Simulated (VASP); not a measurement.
# AgH20O10F in VASP: further runs

AgH20O10F is run at these levels: r2SCAN+D3(BJ); tasks: single point.

Program: VASP 6.6.1. These are calculated values, not measurements. Logs are shortened: lines on timing, memory, paths and dates and some standing lists are left out, and cuts for length are marked.

### 1 The cell of the first run

The cell holds a disordered packing, 32 atoms: a = 7.007 Å, b = 7.007 Å, c = 7.007 Å, α = 90.00°, β = 90.00°, γ = 90.00°.

### 2 Single point, r2SCAN+D3(BJ)

The input, POSCAR:

```
AgH20O10F
1.0
    7.0067960000      0.0000000000      0.0000000000
    0.0000000000      7.0067960000      0.0000000000
    0.0000000000      0.0000000000      7.0067960000
O H Ag F
10 20 1 1
Direct
    0.6791977389      0.5702891878      0.1512246111
    0.9091031050      0.4619086955      0.4453676117
    0.5728866660      0.4221615700      0.7162617550
    0.6059402900      0.9498635325      0.3144803987
    0.9302111835     -0.0370782880      0.6448311040
    0.1720329806     -0.0285865323      0.1985500934
    0.1197837071      0.6879035725      0.9322948749
    0.4239170086      0.7837533732      0.6528090728
    0.1709340475      0.2991524229      0.8167641815
    0.2825827953      0.3864105648      0.4145974851
    0.5613264608      0.5018270833      0.1782840545
    0.6719476348      0.6940404716      0.2004197068
    1.0067797036      0.3725811341      0.4101018497
    0.8211313702      0.4830881333      0.3307217735
    0.6928130917      0.3714536573      0.6677088929
    0.5694328763      0.3970430993      0.8551412086
    0.5384629437      1.0483536270      0.2470030525
    0.5378207101      0.9136272841      0.4293974022
    0.9516617866      0.0937661094      0.6930128978
    0.8229153525     -0.0093623391      0.5570020877
    0.2629875338      0.0646372465      0.1604870471
    0.1730605544     -0.1303448823      0.1045556343
    0.0093052516      0.7462897450      0.8633760709
    0.0943512556      0.5498518867      0.9179516572
    0.3746220098      0.8224301093      0.7690248153
    0.4499631501      0.6468006204      0.6691646225
    0.2272365287      0.3080295188      0.6928559073
    0.2686534616      0.2588629668      0.9075902881
    0.3888225089      0.4067051474      0.4933924150
    0.3243993403      0.3497318889      0.2877349362
    0.1289890558      0.7361139100      0.4388596443
    0.4058916515      0.2468317902      0.1132614679
```

The input, INCAR.step1:

```
SYSTEM = AgH20O10F
PREC = Accurate
ENCUT = 580
ISMEAR = -1
SIGMA = 0.05
LREAL = Auto
LASPH = .TRUE.
NELM = 120
NBANDS = 71
GGA = PE
ALGO = Normal
EDIFF = 1E-5
LWAVE = .TRUE.
LCHARG = .FALSE.
GGA_COMPAT = .FALSE.
```

The input, INCAR.step2:

```
SYSTEM = AgH20O10F
PREC = Accurate
ENCUT = 580
EDIFF = 1E-6
ISMEAR = -1
SIGMA = 0.05
LREAL = Auto
LASPH = .TRUE.
NELM = 120
ALGO = Normal
ISIF = 2
LWAVE = .FALSE.
LCHARG = .TRUE.
METAGGA = R2SCAN
LMIXTAU = .TRUE.
IVDW = 12
LELF = .TRUE.
LVHAR = .TRUE.
NBANDS = 71
VDW_S6 = 1.0
VDW_S8 = 0.78981345
VDW_A1 = 0.49484001
VDW_A2 = 5.73083694
ISTART = 1
GGA_COMPAT = .FALSE.
```

The input, KPOINTS:

```
regular mesh
0
G
  1 1 1
  0 0 0
```

Potentials or basis: VASP PAW PBE potentials, release 64 (O, H, Ag, F).

Started as:

```sh
> cat potpaw_PBE.64/O/POTCAR potpaw_PBE.64/H/POTCAR potpaw_PBE.64/Ag/POTCAR potpaw_PBE.64/F/POTCAR > POTCAR
> cp INCAR.step1 INCAR
> mpirun -np 1 vasp_gam > vasp.out
> cp INCAR.step2 INCAR
> mpirun -np 1 vasp_gam > vasp.out
```

OUTCAR:

```text
SYSTEM = AgH20O10F
   PREC = Accurate
   ENCUT = 580
   EDIFF = 1E-6
   ISMEAR = -1
   LREAL = Auto
   LASPH = .TRUE.
   NELM = 120
   ISIF = 2
   METAGGA = R2SCAN
   IVDW = 12
   ISTART = 1
 IVDW          = 12

 ion  position               nearest neighbor table
   1  0.679  0.570  0.151-  12 0.93  11 0.97
   2  0.909  0.462  0.445-  13 0.96  14 1.02  31 2.46
   3  0.573  0.422  0.716-  15 0.97  16 0.99
   4  0.606  0.950  0.314-  17 0.96  18 0.97
   5  0.930  0.963  0.645-  19 0.99  20 0.99  31 2.56
   6  0.172  0.971  0.199-  21 0.95  22 0.97  31 2.38
   7  0.120  0.688  0.932-  24 0.99  23 1.00
   8  0.424  0.784  0.653-  25 0.93  26 0.98  31 2.57
   9  0.171  0.299  0.817-  27 0.96  28 0.98
  10  0.283  0.386  0.415-  29 0.94  30 0.97  31 2.68
  11  0.561  0.502  0.178-   1 0.97
  12  0.672  0.694  0.200-   1 0.93
  13  0.007  0.373  0.410-   2 0.96
  14  0.821  0.483  0.331-   2 1.02
  15  0.693  0.371  0.668-   3 0.97
  16  0.569  0.397  0.855-   3 0.99
[... 12 lines left out ...]
  29  0.389  0.407  0.493-  10 0.94
  30  0.324  0.350  0.288-  10 0.97
  31  0.129  0.736  0.439-   6 2.38   2 2.46   5 2.56   8 2.57  10 2.68
  32  0.406  0.247  0.113-

  LATTYP: Found a simple cubic cell.
 ALAT       =     7.0067960000

  Lattice vectors:

 A1 = (   7.0067960000,   0.0000000000,   0.0000000000)
 A2 = (   0.0000000000,   7.0067960000,   0.0000000000)
 A3 = (   0.0000000000,   0.0000000000,   7.0067960000)

Analysis of symmetry for initial positions (statically):
=====================================================================
 Subroutine PRICEL returns:
 Original cell was already a primitive cell.

 Routine SETGRP: Setting up the symmetry group for a
 simple cubic supercell.

 Subroutine GETGRP returns: Found  1 space group operations
 (whereof  1 operations were pure point group operations)
 out of a pool of 48 trial point group operations.

The static configuration has the point symmetry C_1 .

Analysis of symmetry for dynamics (positions and initial velocities):
=====================================================================
 Subroutine PRICEL returns:
 Original cell was already a primitive cell.

 Routine SETGRP: Setting up the symmetry group for a
 simple cubic supercell.

 Subroutine GETGRP returns: Found  1 space group operations
 (whereof  1 operations were pure point group operations)
 out of a pool of 48 trial point group operations.

The dynamic configuration has the point symmetry C_1 .

 Subroutine INISYM returns: Found  1 space group operations
 (whereof  1 operations are pure point group operations),
 and found     1 'primitive' translations

----------------------------------------------------------------------------------------

                                     Primitive cell

  volume of cell :     344.0000

  direct lattice vectors                    reciprocal lattice vectors
     7.006796000  0.000000000  0.000000000     0.142718584  0.000000000  0.000000000
     0.000000000  7.006796000  0.000000000     0.000000000  0.142718584  0.000000000
     0.000000000  0.000000000  7.006796000     0.000000000  0.000000000  0.142718584

  length of vectors
     7.006796000  7.006796000  7.006796000     0.142718584  0.142718584  0.142718584

  position of ions in fractional coordinates (direct lattice)
     0.679197739  0.570289188  0.151224611
     0.909103105  0.461908696  0.445367612
     0.572886666  0.422161570  0.716261755
     0.605940290  0.949863532  0.314480399
     0.930211183  0.962921712  0.644831104
     0.172032981  0.971413468  0.198550093
[... 24 lines left out ...]
     0.128989056  0.736113910  0.438859644
     0.405891651  0.246831790  0.113261468

  ion indices of the primitive-cell ions
   primitive index   ion index
                 1           1
                 2           2
                 3           3
                 4           4
                 5           5
                 6           6
[... 24 lines left out ...]
                31          31
                32          32

----------------------------------------------------------------------------------------

 KPOINTS: regular mesh

Automatic generation of k-mesh.
 Grid dimensions read from file:
 generate k-points for:    1    1    1

 Generating k-lattice:

  Cartesian coordinates                     Fractional coordinates (reciprocal lattice)
     0.142718584  0.000000000  0.000000000     1.000000000  0.000000000  0.000000000
     0.000000000  0.142718584  0.000000000     0.000000000  1.000000000  0.000000000
     0.000000000  0.000000000  0.142718584     0.000000000  0.000000000  1.000000000

  Length of vectors
     0.142718584  0.142718584  0.142718584

  Shift w.r.t. Gamma in fractional coordinates (k-lattice)
     0.000000000  0.000000000  0.000000000

 Subroutine IBZKPT returns following result:
 ===========================================

 Found      1 irreducible k-points:

 Following reciprocal coordinates:
            Coordinates               Weight
  0.000000  0.000000  0.000000      1.000000
   k-points           NKPTS =      1   k-points in BZ     NKDIM =      1   number of bands    NBANDS=     71
   number of dos      NEDOS =    301   number of ions     NIONS =     32
   total plane-waves  NPLWV = 175616
   dimension x,y,z NGX =    56 NGY =   56 NGZ =   56
   dimension x,y,z NGXF=   112 NGYF=  112 NGZF=  112
   ions per type =              10  20   1   1
   NGX,Y,Z   is equivalent  to a cutoff of  13.29, 13.29, 13.29 a.u.
   NGXF,Y,Z  is equivalent  to a cutoff of  26.57, 26.57, 26.57 a.u.
 SYSTEM =  AgH20O10F
   PREC   = accura    normal or accurate (medium, high low for compatibility)
   ISTART =      1    job   : 0-new  1-cont  2-samecut
   ICHARG =      0    charge: 1-file 2-atom 10-const
   ISPIN  =      1    spin polarized calculation?
   LNONCOLLINEAR =      F non collinear calculations
   LSORBIT =      F    spin-orbit coupling
   LASPH  =      T    aspherical Exc in radial PAW
   ENCUT  =  580.0 eV  42.63 Ry    6.53 a.u.  13.76 13.76 13.76*2*pi/ulx,y,z
   NELM   =    120;   NELMIN=  2; NELMDL=  0     # of ELM steps
   EDIFF  = 0.1E-05   stopping-criterion for ELM
   LREAL  =      T    real-space projection
   EDIFFG = 0.1E-04   stopping-criterion for IOM
   NSW    =      0    number of steps for IOM
   IBRION =     -1    ionic relax: 0-MD 1-quasi-New 2-CG
   NFREE  =      0    steps in history (QN), initial steepest desc. (CG)
   ISIF   =      2    stress and relaxation
   ISYM   =      2    0-nonsym 1-usesym 2-fastsym
   POTIM  = 0.5000    time-step for ionic-motion
   TEBEG  =    0.0;   TEEND  =   0.0 temperature during run
   PSTRESS=    0.0 pullay stress
   NELECT =      98.0000    total number of electrons
   NUPDOWN=      -1.0000    fix difference up-down
   EMIN   =  10.00;   EMAX   =-10.00  energy-range for DOS
   EFERMI =   0.00;   METHOD = LEGACY
   ISMEAR =    -1;   SIGMA  =   0.05  broadening in eV -4-tet -1-fermi 0-gaus
   EFERMI_NEDOS =   21; number of points for ismear=-14 and -15
   IALGO  =     38    algorithm
   IMIX   =      4    mixing-type and parameters
     AMIX     =   0.40;   BMIX     =  1.00
     AMIX_MAG =   1.60;   BMIX_MAG =  1.00
  volume/ion in A,a.u.               =      10.75        72.54
  Fermi-wavevector in a.u.,A,eV,Ry     =   1.077203  2.035618 15.787730  1.160365
  Thomas-Fermi vector in A             =   2.213108
   LORBIT       =      0    0 simple, 1 ext, 2 COOP (PROOUT), +10 PAW based schemes
   METAGGA = R2SCAN    functional components
   LHFCALC =     F    Hartree Fock is set to
   AEXX    =    0.0000 exact exchange contribution
   IVDW    =    12    specifies the selected vdW correction
   LEPSILON=     F    determine dielectric tensor
   LRPA    =     F    only Hartree local field effects (RPA)
 non-spin polarized calculation
  energy-cutoff  :      580.00
  volume of cell :      344.00
 maximum number of plane-waves:      5510
 NGX is ok and might be reduce to    54

 number of electron      97.9999997 magnetization

 Free energy of the ion-electron system (eV)
  ---------------------------------------------------
  ext. energy  EPLUGINS =         0.00000000
  ---------------------------------------------------
  free energy    TOTEN  =      -184.09117503 eV

  energy without entropy =     -184.09117503  energy(sigma->0) =     -184.09117503

 E-fermi :  -1.4285     XC(G=0):  -7.2886

 val. band max:       -2.7186836562   @ k =   0.0000   0.0000   0.0000
 cond. band min:       0.8819788663   @ k =   0.0000   0.0000   0.0000
 fundamental gap:      3.6006625224
 Fermi energy:        -1.4284930967

 k-point     1 :       0.0000    0.0000    0.0000
  band No.  band energies     occupation
      1     -25.0887      2.00000
      2     -23.9583      2.00000
      3     -23.8042      2.00000
      4     -23.6569      2.00000
      5     -23.5277      2.00000
      6     -23.4570      2.00000
[... 53 lines left out ...]
     60       6.5778      0.00000
     61       6.8248      0.00000
 [bands above 61 left out]

------------------------ aborting loop because EDIFF is reached ----------------------------------------

 Edisp (eV)   -0.64655

 E8    (eV) :    -0.1099

  FORCE on cell =-STRESS in cart. coord.  units (eV):
  Direction    XX          YY          ZZ          XY          YZ          ZX
  --------------------------------------------------------------------------------------
  -------------------------------------------------------------------------------------
  Total       0.13388    -3.07639    -1.68064    -0.08258     2.56838    -3.17192
  in kB       0.62354   -14.32828    -7.82758    -0.38462    11.96221   -14.77318
  external pressure =       -7.18 kB  Pullay stress =        0.00 kB

 VOLUME and BASIS-vectors are now :
 -----------------------------------------------------------------------------
  energy-cutoff  :      580.00
  volume of cell :      344.00
      direct lattice vectors                 reciprocal lattice vectors
     7.006796000  0.000000000  0.000000000     0.142718584  0.000000000  0.000000000
     0.000000000  7.006796000  0.000000000     0.000000000  0.142718584  0.000000000
     0.000000000  0.000000000  7.006796000     0.000000000  0.000000000  0.142718584

 POSITION                                       TOTAL-FORCE (eV/Angst)
 -----------------------------------------------------------------------------------
      4.75900      3.99590      1.05960         0.240705     -2.425961     -0.516769
      6.36990      3.23650      3.12060        -1.407295      0.631534     -0.597860
      4.01410      2.95800      5.01870        -0.002821     -0.474943      0.703160
      4.24570      6.65550      2.20350         0.943447     -0.737793      0.481664
      6.51780      6.74700      4.51820        -1.051145      1.442589     -0.386914
      1.20540      6.80650      1.39120        -1.196387     -1.298039      0.594257
[... 24 lines left out ...]
      0.90380      5.15780      3.07500        -0.017160     -0.023675      0.100001
      2.84400      1.72950      0.79360         0.373110      0.066415     -0.345134
 -----------------------------------------------------------------------------------
    total drift:                                0.000477     -0.005385      0.004232

  FREE ENERGIE OF THE ION-ELECTRON SYSTEM (eV)
  ---------------------------------------------------
  free  energy   TOTEN  =      -184.7377292247 eV

  energy  without entropy=     -184.7377292247  energy(sigma->0) =     -184.73772922
```

It took 4.2 min on 1 thread of Intel Xeon (Emerald Rapids), shared host; peak memory 0.48 GiB.

Results:

| Item | Value |
| --- | --- |
| Free energy | -184.7377 eV |
| Pressure | -0.7 GPa |
| Largest force | 2.764 eV/Å |
| Band gap on the k mesh | 3.60 eV |
| Dispersion energy per atom | -0.020 eV |

Forces on the atoms (eV/Å):
```
O    0.241 -2.426 -0.517
O   -1.407  0.632 -0.598
O   -0.003 -0.475  0.703
O    0.943 -0.738  0.482
O   -1.051  1.443 -0.387
O   -1.196 -1.298  0.594
O   -1.493 -0.008 -0.768
O    0.799 -1.047 -2.430
O   -0.805 -0.109  0.384
O   -1.724  0.576  0.300
H    0.097  0.208 -0.184
H   -0.557  2.244  0.697
H    0.379 -0.202 -0.192
H    0.922 -0.210  0.815
H   -0.065  0.471  0.030
H    0.051  0.107 -0.900
H   -0.394  0.500 -0.145
H   -0.415  0.132 -0.062
H    0.664 -0.843  0.159
H    0.535 -0.726  0.210
H    0.989  1.089 -0.226
H   -0.136 -0.071 -0.309
H    1.022 -0.264  0.598
H    0.555  0.382  0.012
H   -1.076  0.687  2.100
H    0.399  0.471  0.114
H    0.248 -0.039 -0.420
H    0.108  0.112  0.171
H    1.516  0.033  0.860
H    0.497 -0.674 -0.845
Ag  -0.017 -0.024  0.100
F    0.373  0.066 -0.345
```

Stress tensor (GPa, compression positive):
```
 0.06 -0.04 -1.48
-0.04 -1.43  1.20
-1.48  1.20 -0.78
```

Caveat: the k points lie up to 0.90 Å⁻¹ apart; the PAW data sets were made with another functional, which shifts forces and pressure a little.

### 3 Single point, r2SCAN+D3(BJ)

This run uses another cell than the first one, of 6.02 Å³/atom.

The input, POSCAR:

```
AgH20O10F
1.0
    5.8212860000      0.0000000000      0.0000000000
    0.0000000000      5.7945830000      0.0000000000
    0.0000000000      0.0000000000      5.7108030000
O H Ag F
10 20 1 1
Direct
    0.6537558883      0.5920702145      0.0860824651
    0.8649978716      0.4362350147      0.4184000043
    0.6297921112      0.3925562892      0.7097075490
    0.6551816901      0.9509916417      0.3550463919
    0.9219268732      0.0067304239      0.6751064605
    0.1324793181      0.0012425398      0.1647929372
    0.0724582163      0.6951492454      0.9034281169
    0.4411224599      0.8105501293      0.7182877784
    0.1353481001      0.2858876989      0.8065240562
    0.3240349297      0.3793715613      0.4369438063
    0.5097670858      0.5121507449      0.1259542660
    0.6277307110      0.7511498239      0.1517825076
    0.9592725731      0.3134479220      0.3534529207
    0.7533043386      0.4916488382      0.2854940015
    0.7884168550      0.4217042020      0.6311546730
    0.6230753823      0.3574890549      0.8774247685
    0.6128714514      1.0717078347      0.2439061547
    0.5481778425      0.9216366389      0.4961999214
    0.9945053378      0.1294657441      0.7692088135
    0.8395911144      0.0319436273      0.5315714795
    0.2954501806      0.0304594826      0.1657735348
    0.1051657658     -0.1260832747      0.0426384871
   -0.0304915443      0.7813504440      0.7931459026
    0.0487005792      0.5305817520      0.8814697338
    0.3078185817      0.7799525868      0.8057360760
    0.5567841882      0.6818782301      0.7397733734
    0.1664924211      0.3070799055      0.6458811484
    0.2792510109      0.2407075712      0.8917835198
    0.4554835478      0.3755058820      0.5600088114
    0.3760337492      0.2788638975      0.3250681209
    0.1297651412      0.7212770962      0.4413564958
    0.4784853381      0.2219141567      0.0704279241
```

The input, INCAR.step1:

```
  ALGO = Normal
  EDIFF = 1E-5
  ENCUT = 580
  GGA = PE
  GGA_COMPAT = F
  ISMEAR = -1
  LASPH = T
  LCHARG = F
  LREAL = Auto
  LWAVE = T
  NBANDS = 71
  NELM = 120
  PREC = Accurate
  SIGMA = 0.05
```

The input, INCAR.step2:

```
  ALGO = Normal
  EDIFF = 1E-6
  ENCUT = 580
  GGA_COMPAT = F
  ISIF = 2
  ISMEAR = -1
  ISTART = 1
  IVDW = 12
  LASPH = T
  LCHARG = T
  LELF = T
  LMIXTAU = T
  LREAL = Auto
  LVHAR = T
  LWAVE = F
  METAGGA = R2SCAN
  NBANDS = 71
  NELM = 120
  PREC = Accurate
  SIGMA = 0.05
  VDW_A1 = 0.49484001
  VDW_A2 = 5.73083694
  VDW_S6 = 1.0
  VDW_S8 = 0.78981345
```

The input, KPOINTS:

```
k-points
0
Gamma
  1 1 1
```

Potentials or basis: VASP PAW PBE potentials, release 64 (O, H, Ag, F).

Started as:

```sh
> cat potpaw_PBE.64/O/POTCAR potpaw_PBE.64/H/POTCAR potpaw_PBE.64/Ag/POTCAR potpaw_PBE.64/F/POTCAR > POTCAR
> cp INCAR.step1 INCAR
> mpirun -np 1 vasp_gam > vasp.out
> cp INCAR.step2 INCAR
> mpirun -np 1 vasp_gam > vasp.out
```

It took 2.4 min on 1 thread of Intel Xeon 8481C, shared host; peak memory 0.36 GiB.

The run converged. Its results:

- Free energy: -180.9926 eV
- Pressure: 19.7 GPa
- Largest force: 4.261 eV/Å
- Band gap on the k mesh: 3.87 eV
- Dispersion energy per atom: -0.036 eV

Forces on the atoms (eV/Å):
```
O   -1.227  1.270  1.638
O    1.542 -0.297 -2.409
O    0.426  0.257  1.647
O   -0.569 -0.647  0.311
O   -1.325 -3.262 -0.253
O   -0.505  0.215  0.617
O   -0.587 -0.635 -0.218
O    3.392  0.476 -1.378
O    1.280  1.611  3.731
O   -0.799  1.397  1.883
H    0.233  0.276 -0.408
H    0.676 -0.503  0.080
H    0.017  0.006 -0.183
H    0.863  0.164  0.094
H   -1.680 -0.691  0.302
H    0.123 -0.306 -1.035
H   -0.316  0.170  0.145
H    0.246  0.454 -0.999
H   -0.212  0.226  0.130
H   -0.584  0.278 -0.314
H   -0.133  0.124 -0.448
H    0.049  0.580  1.301
H   -0.291  0.720 -0.017
H    0.439 -0.811  0.406
H   -1.429 -0.754  1.111
H   -1.304  0.625  0.039
H    1.214  0.333 -2.004
H   -0.591  0.281 -0.209
H    0.133  0.259  0.070
H    0.521 -1.580 -2.447
Ag   0.086  0.302 -0.898
F    0.312 -0.539 -0.285
```

Stress tensor (GPa, compression positive):
```
17.83  5.33 -0.60
 5.33 20.11  2.49
-0.60  2.49 21.23
```

Levels at points of the mesh, in eV from the valence-band top:
```tsv
k point	band 45	band 46	band 47	band 48	band 49	band 50	band 51	band 52	band 53	band 54
(0.00, 0.00, 0.00)	-1.33	-1.16	-0.83	-0.22	0.00	3.87	7.54	7.65	8.16	8.58
```

Caveat: the k points lie up to 1.10 Å⁻¹ apart; the atoms stand as in a frame of molecular dynamics; the PAW data sets were made with another functional, which shifts forces and pressure a little.
